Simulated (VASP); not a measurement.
# Si4HC4 in VASP: single point with PBE

Aim: the single point of Si4HC4 with PBE.

Program: VASP 6.6.1. These are calculated values, not measurements. Logs are shortened: lines on timing, memory, paths and dates and some standing lists are left out, and cuts for length are marked.

## (1) The cell of the first run

The cell holds a slab with vacuum, 9 atoms: a = 3.092 Å, b = 5.074 Å, c = 18.969 Å, α = 90.00°, β = 90.00°, γ = 90.00°.

## (2) Single point, PBE, collinear spin

Contents of INCAR:

```
PREC = Accurate ; ENCUT = 520
EDIFF = 1E-6 ; ISMEAR = 0
SIGMA = 0.05 ; LREAL = False
LASPH = True ; NELM = 150
ALGO = Normal ; ISIF = 2
LWAVE = False ; LCHARG = False
ISPIN = 2 ; MAGMOM = 0 0 0 0 0 0 0 0 1
LORBIT = 11 ; LDIPOL = True
IDIPOL = 3 ; DIPOL = 0.5 0.5 0.300
GGA = PE ; NBANDS = 30
```

Contents of KPOINTS:

```
Automatic mesh
0
Gamma
  9 5 1
```

Contents of POSCAR:

```
Si4HC4
1.0
    3.0920147307      0.0000000000      0.0000000000
    0.0000000000      5.0738209340      0.0000000000
    0.0000000000      0.0000000000     18.9686857191
Si C H
4 4 1
Direct
    0.0000000000      0.9954360513      0.2108738612
    0.5000000000      0.4954360513      0.2579297186
    0.5000000000      0.9936728499      0.3565277206
    0.0000000000      0.4650509319      0.3853429995
    0.0000000000      0.6195639487      0.2108738612
    0.5000000000      0.1195639487      0.2579297186
    0.5000000000      0.6250367811      0.3569005390
    0.0000000000      0.1238202602      0.3937376490
    0.1666666667      0.7904869269      0.2653883436
```

Potentials or basis: VASP PAW PBE potentials, release 64 (Si, C, H).

The run is started by

```sh
cat potpaw_PBE.64/Si/POTCAR potpaw_PBE.64/C/POTCAR potpaw_PBE.64/H/POTCAR > POTCAR
mpirun -np 1 vasp_std > vasp.out
```

OUTCAR:

```text
PREC = Accurate
   ENCUT = 520
   EDIFF = 1E-6
   ISMEAR = 0
   LREAL = False
   LASPH = True
   NELM = 150
   ISIF = 2
   ISPIN = 2
   LORBIT = 11
   GGA = PE

 ion  position               nearest neighbor table
   1  0.000  0.995  0.211-   9 1.55   6 1.89   6 1.89   5 1.91   2 3.10   2 3.10   2 3.10   2 3.10

   2  0.500  0.495  0.258-   9 1.82   5 1.89   5 1.89   6 1.91   7 1.99   4 2.87   4 2.87   1 3.10
                             1 3.10   1 3.10   1 3.10   3 3.14
   3  0.500  0.994  0.357-   8 1.82   8 1.82   7 1.87   6 1.98   4 2.90   4 2.90   4 3.14   4 3.14
                             2 3.14
   4  0.000  0.465  0.385-   8 1.74   7 1.83   7 1.83   2 2.87   2 2.87   3 2.90   3 2.90   3 3.14
                             3 3.14
   5  0.000  0.620  0.211-   9 1.44   2 1.89   2 1.89   1 1.91
   6  0.500  0.120  0.258-   1 1.89   1 1.89   2 1.91   3 1.98
   7  0.500  0.625  0.357-   4 1.83   4 1.83   3 1.87   2 1.99
   8  0.000  0.124  0.394-   4 1.74   3 1.82   3 1.82
   9  0.167  0.790  0.265-   5 1.44   1 1.55   2 1.82

  LATTYP: Found a simple orthorhombic cell.
 ALAT       =     3.0920147307
 B/A-ratio  =     1.6409433253
 C/A-ratio  =     6.1347332957

  Lattice vectors:

 A1 = (   3.0920147307,   0.0000000000,   0.0000000000)
 A2 = (   0.0000000000,   5.0738209340,   0.0000000000)
 A3 = (   0.0000000000,   0.0000000000,  18.9686857191)

Analysis of symmetry for initial positions (statically):
=====================================================================
 Subroutine PRICEL returns:
 Original cell was already a primitive cell.

 Routine SETGRP: Setting up the symmetry group for a
 simple orthorhombic supercell.

 Subroutine GETGRP returns: Found  1 space group operations
 (whereof  1 operations were pure point group operations)
 out of a pool of  8 trial point group operations.

The static configuration has the point symmetry C_1 .

Analysis of symmetry for dynamics (positions and initial velocities):
=====================================================================
 Subroutine PRICEL returns:
 Original cell was already a primitive cell.

 Routine SETGRP: Setting up the symmetry group for a
 simple orthorhombic supercell.

 Subroutine GETGRP returns: Found  1 space group operations
 (whereof  1 operations were pure point group operations)
 out of a pool of  8 trial point group operations.

The dynamic configuration has the point symmetry C_1 .

Analysis of structural, dynamic, and magnetic symmetry:
=====================================================================
 Subroutine PRICEL returns:
 Original cell was already a primitive cell.

 Routine SETGRP: Setting up the symmetry group for a
 simple orthorhombic supercell.

 Subroutine GETGRP returns: Found  1 space group operations
 (whereof  1 operations were pure point group operations)
 out of a pool of  8 trial point group operations.

The overall configuration has the point symmetry C_1 .

 Subroutine INISYM returns: Found  1 space group operations
 (whereof  1 operations are pure point group operations),
 and found     1 'primitive' translations

----------------------------------------------------------------------------------------

                                     Primitive cell

  volume of cell :     297.5870

  direct lattice vectors                    reciprocal lattice vectors
     3.092014731  0.000000000  0.000000000     0.323413724  0.000000000  0.000000000
     0.000000000  5.073820934  0.000000000     0.000000000  0.197090125  0.000000000
     0.000000000  0.000000000 18.968685719     0.000000000  0.000000000  0.052718465

  length of vectors
     3.092014731  5.073820934 18.968685719     0.323413724  0.197090125  0.052718465

  position of ions in fractional coordinates (direct lattice)
     0.000000000  0.995436051  0.210873861
     0.500000000  0.495436051  0.257929719
     0.500000000  0.993672850  0.356527721
     0.000000000  0.465050932  0.385342999
     0.000000000  0.619563949  0.210873861
     0.500000000  0.119563949  0.257929719
     0.500000000  0.625036781  0.356900539
     0.000000000  0.123820260  0.393737649
     0.166666667  0.790486927  0.265388344

  ion indices of the primitive-cell ions
   primitive index   ion index
                 1           1
                 2           2
                 3           3
                 4           4
[... 74 lines left out ...]
   NELM   =    150;   NELMIN=  2; NELMDL= -5     # of ELM steps
   EDIFF  = 0.1E-05   stopping-criterion for ELM
   LREAL  =      F    real-space projection
   EDIFFG = 0.1E-04   stopping-criterion for IOM
   NSW    =      0    number of steps for IOM
   IBRION =     -1    ionic relax: 0-MD 1-quasi-New 2-CG
   NFREE  =      0    steps in history (QN), initial steepest desc. (CG)
   ISIF   =      2    stress and relaxation
   ISYM   =      2    0-nonsym 1-usesym 2-fastsym
   POTIM  = 0.5000    time-step for ionic-motion
   TEBEG  =    0.0;   TEEND  =   0.0 temperature during run
   PSTRESS=    0.0 pullay stress
   NELECT =      33.0000    total number of electrons
   NUPDOWN=      -1.0000    fix difference up-down
   EMIN   =  10.00;   EMAX   =-10.00  energy-range for DOS
   EFERMI =   0.00;   METHOD = LEGACY
   ISMEAR =     0;   SIGMA  =   0.05  broadening in eV -4-tet -1-fermi 0-gaus
   EFERMI_NEDOS =   21; number of points for ismear=-14 and -15
   IALGO  =     38    algorithm
   IMIX   =      4    mixing-type and parameters
     AMIX     =   0.40;   BMIX     =  1.00
     AMIX_MAG =   1.60;   BMIX_MAG =  1.00
  volume/ion in A,a.u.               =      33.07       223.14
  Fermi-wavevector in a.u.,A,eV,Ry     =   0.786517  1.486302  8.416688  0.618609
  Thomas-Fermi vector in A             =   1.891072
   LORBIT       =     11    0 simple, 1 ext, 2 COOP (PROOUT), +10 PAW based schemes
   GGA     = PE    functional components
   LHFCALC =     F    Hartree Fock is set to
   AEXX    =    0.0000 exact exchange contribution
   IVDW    =     0    specifies the selected vdW correction
   LEPSILON=     F    determine dielectric tensor
   LRPA    =     F    only Hartree local field effects (RPA)
 spin polarized calculation
 Gauss-broadening in eV      SIGMA  =   0.05
  energy-cutoff  :      520.00
  volume of cell :      297.59
 maximum number of plane-waves:      8052
 NGX is ok and might be reduce to    24

 dipolmoment           0.000000      0.000000      0.001651 electrons x Angstroem

 number of electron      32.9999998 magnetization       0.8201757

 dipolmoment           0.000000      0.000000     -0.026651 electrons x Angstroem

 Free energy of the ion-electron system (eV)
  ---------------------------------------------------
  ext. energy  EPLUGINS =         0.00000000
  ---------------------------------------------------
  free energy    TOTEN  =       -56.84291033 eV

  energy without entropy =      -56.84074954  energy(sigma->0) =      -56.84182994

 E-fermi :  -0.4061     XC(G=0):  -4.0998

 val. band max:       -0.4627056886   @ k =   0.1111   0.0000   0.0000
 cond. band min:      -0.4029933527   @ k =   0.4444   0.2000   0.0000
 fundamental gap:      0.0597123359
 Fermi energy:        -0.4061205106

 spin component 1

 k-point     1 :       0.0000    0.0000    0.0000
  band No.  band energies     occupation
      1     -17.4717      1.00000
      2     -15.4456      1.00000
      3     -13.5216      1.00000
      4     -12.1813      1.00000
      5     -10.8075      1.00000
      6      -9.3515      1.00000
[... 702 lines left out ...]
     27       6.0136      0.00000
     28       6.4571      0.00000
 Fermi energy:        -0.4061205106

 spin component 2

 k-point     1 :       0.0000    0.0000    0.0000
  band No.  band energies     occupation
      1     -17.4101      1.00000
      2     -15.4008      1.00000
      3     -13.4345      1.00000
      4     -12.1201      1.00000
      5     -10.7577      1.00000
      6      -9.2363      1.00000
[... 702 lines left out ...]
     27       6.2010      0.00000
     28       6.6923      0.00000
 [bands above 28 left out]

------------------------ aborting loop because EDIFF is reached ----------------------------------------

 vacuum level on the upper side and lower side of the slab       (xc-potential included)        -0.150         0.150

  FORCE on cell =-STRESS in cart. coord.  units (eV):
  Direction    XX          YY          ZZ          XY          YZ          ZX
  --------------------------------------------------------------------------------------
  -------------------------------------------------------------------------------------
  Total        4.5659790      5.2433364      0.4286547     -2.0612192     -2.0999283      0.2327744
  in kB       24.5827556     28.2295771      2.3078322    -11.0973894    -11.3057952      1.2532331
  external PRESSURE =      18.3733883 kB  Pullay stress =       0.0000000 kB

 VOLUME and BASIS-vectors are now :
 -----------------------------------------------------------------------------
  energy-cutoff  :      520.00
  volume of cell :      297.59
      direct lattice vectors                 reciprocal lattice vectors
     3.092014731  0.000000000  0.000000000     0.323413724  0.000000000  0.000000000
     0.000000000  5.073820934  0.000000000     0.000000000  0.197090125  0.000000000
     0.000000000  0.000000000 18.968685719     0.000000000  0.000000000  0.052718465

 POSITION                                       TOTAL-FORCE (eV/Angst)
 -----------------------------------------------------------------------------------
      0.00000      5.05066      4.00000        -0.843316      1.439890     -1.768249
      1.54601      2.51375      4.89259         0.412312     -1.577054     -0.964014
      1.54601      5.04172      6.76286         0.190748      0.821373      0.409850
      0.00000      2.35959      7.30945         0.017496     -0.222202      0.401778
      0.00000      3.14356      4.00000         0.930443      1.348954      2.367982
      1.54601      0.60665      4.89259         0.267913      0.119927      0.022383
      1.54601      3.17132      6.76993         0.038223     -0.058572     -0.491060
      0.00000      0.62824      7.46869        -0.006787     -0.096546      0.076363
      0.51534      4.01079      5.03407        -1.007031     -1.775770     -0.055032
 -----------------------------------------------------------------------------------
    total drift:                               -0.000020     -0.000178      0.000044

  FREE ENERGIE OF THE ION-ELECTRON SYSTEM (eV)
  ---------------------------------------------------
  free  energy   TOTEN  =       -56.8429103329 eV

  energy  without entropy=      -56.8407495392  energy(sigma->0) =      -56.84182994

 vacuum level on the upper side and lower side of the slab         3.845         4.157

 total charge

# of ion       s       p       d       tot
------------------------------------------
    1        0.757   0.919   0.000   1.676
    2        0.708   0.930   0.000   1.638
    3        0.712   0.969   0.000   1.681
    4        0.748   0.989   0.000   1.737
    5        0.890   1.510   0.000   2.400
    6        0.849   1.642   0.000   2.490
    7        0.851   1.698   0.000   2.549
    8        0.861   1.670   0.000   2.531
    9        0.542   0.045   0.000   0.588
--------------------------------------------------
tot          6.917  10.372   0.000  17.290

 magnetization (x)

# of ion       s       p       d       tot
------------------------------------------
    1        0.048   0.125   0.000   0.173
    2        0.002   0.008   0.000   0.011
    3        0.004   0.010   0.000   0.014
    4        0.002   0.010   0.000   0.012
    5        0.013   0.043   0.000   0.055
    6        0.007   0.052   0.000   0.060
    7        0.003   0.002   0.000   0.005
    8        0.003   0.015   0.000   0.018
    9       -0.003   0.001   0.000  -0.002
--------------------------------------------------
tot          0.080   0.267   0.000   0.346
```

Run time: 12 min. Hardware: 1 thread of Intel Xeon 8481C, shared host; peak memory 0.64 GiB.

Results:

```
Free energy                                           : -56.8429 eV
Largest force                                         : 2.880 eV/Å
Net moment                                            : 0.82 μB per cell
Site moments                                          : Si +0.17, +0.01 (each value once); C +0.06, +0.01, +0.02 (each value once); H -0.00 μB
Valence electrons inside the program's atomic spheres : Si 1.68, 1.64, 1.74 (each value once); C 2.40, 2.49, 2.55, 2.53; H 0.59
```

Forces on the atoms (eV/Å):
```
Si  -0.843  1.440 -1.768
Si   0.412 -1.577 -0.964
Si   0.191  0.821  0.410
Si   0.017 -0.222  0.402
C    0.930  1.349  2.368
C    0.268  0.120  0.022
C    0.038 -0.059 -0.491
C   -0.007 -0.097  0.076
H   -1.007 -1.776 -0.055
```

Caveat: a moment this small can come from the mesh or the smearing.
